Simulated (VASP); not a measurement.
**HfN: single point with r2SCAN**

The system is HfN.

```
Hf N
1.0
     0.00000    2.25900    2.25900
     2.25900    0.00000    2.25900
     2.25900    2.25900    0.00000
Hf N
1 1
Direct
  0.00000 0.00000 0.00000
  0.56260 0.50000 0.50000
```

This cell differs from its parent crystal: all N atoms moved -0.200 Å, as atom 2 towards its neighbour atom 2 (N) at 3.195 Å.

```
Program             : VASP 6.6.1
Task                : single point
Functional          : r2SCAN
Potentials or basis : VASP PAW PBE potentials, release 64 (Hf_pv, N)
Cutoff              : 520 eV
k mesh              : 18 × 18 × 18
Occupations         : gaussian, width 0.15 eV
Spin                : no spin polarisation
```

```yaml
Pressure: 4.1 GPa
Largest_force: 2.311 eV/Å
Band_gap_on_the_k_mesh: zero (an odd number of electrons rules out a gap without spin polarisation)
```

Forces in eV/Å, atoms in the order of the input:
```
Hf   0.000  1.634  1.634
N    0.000 -1.634 -1.634
```

Stress tensor (GPa, compression positive):
```
-0.80  0.00  0.00
 0.00  6.62 -1.01
 0.00 -1.01  6.62
```

Levels at points of the mesh, in eV from the Fermi level:
```csv
k point,band 6,band 7,band 8,band 9,band 10,band 11
"(0.00, 0.00, 0.00)",-3.89,-3.84,-0.30,0.29,0.36,1.99
"(0.50, 0.00, 0.00)",-6.70,-6.60,3.12,3.76,4.01,4.86
"(0.00, 0.50, 0.00)",-6.55,-6.40,3.22,3.30,3.86,4.62
"(0.50, 0.50, 0.00)",-5.05,-4.17,-2.84,4.33,5.50,5.61
"(0.00, 0.50, 0.50)",-5.44,-4.28,-2.31,4.41,5.57,5.60
```

Run time: 4.5 min on 1 thread of Intel(R) Xeon(R) 6975P-C (Granite Rapids), with other jobs on the host, peak memory 0.39 GiB.

Caveat: the cell differs from its parent crystal (all N atoms moved -0.200 Å, as atom 2 towards its neighbour atom 2 (N) at 3.195 Å); the stress differs along the axes, from -1 to 7 GPa; the PAW data sets were made with another functional, which shifts forces and pressure a little; spin-orbit coupling is left out, which moves the levels of the heavy elements; an odd number of electrons without spin polarisation forces a metal; a magnetic or distorted state may lie lower.
